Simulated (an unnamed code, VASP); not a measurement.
# Al3As2N: VASP beside the unnamed code

```
N Al As
1.0
    -1.84719    5.61030    2.57380
     1.84719   -5.61030    2.57380
     1.84719    5.61030   -2.57380
N Al As
1 3 2
Direct
  0.99874 0.99874 0.00000
  0.18236 0.68236 0.50000
  0.64938 0.78906 0.86032
  0.92873 0.78906 0.13968
  0.33252 0.99539 0.33713
  0.65827 0.99539 0.66287
```

Alike in both runs: task single point; functional PBE; k mesh 8 × 8 × 8; occupations fermi-dirac, width 0.02 eV; no spin polarisation.

|  | VASP | unnamed code |
| --- | --- | --- |
| version | VASP 6.6.1 | unnamed code |
| potentials or method | VASP PAW PBE potentials, release 64 (N, Al, As) | plane waves, PAW |
| plane-wave cutoff (eV) | 520 | 420 |
| valence electrons in the cell | 24 | 44 |

```csv
,VASP,unnamed code,unnamed code less VASP
pressure (GPa),2.5,2.3,-0.15
rms of the force components (eV/Å),0.072,0.063,-0.0092
```

With one functional, cell and mesh, what is left measures potentials, basis and numerics. VASP's potentials hold 24 valence electrons a cell and the unnamed code's 44, so a difference there can come from the potentials and not from the codes.

How long it took:

|  | VASP | unnamed code |
| --- | --- | --- |
| wall time | not given | 9.5 s |
| run on | 1 core | 4 threads |
| processor | Intel Xeon 6975P-C (Granite Rapids) | Arm Neoverse V2 |
| launch command | `mpirun -np 1 vasp_std > vasp.out` | `dft run input.yaml --threads 4 --pin off --max-ram 6451MiB --backend cpu --events-out ev --progress --plain --runs-dir out` |

Each time is that of a single run on a shared host, so it is rough. A run may also have computed things that aren't shown. The unnamed code was a development build. These times show the scale of the cost.
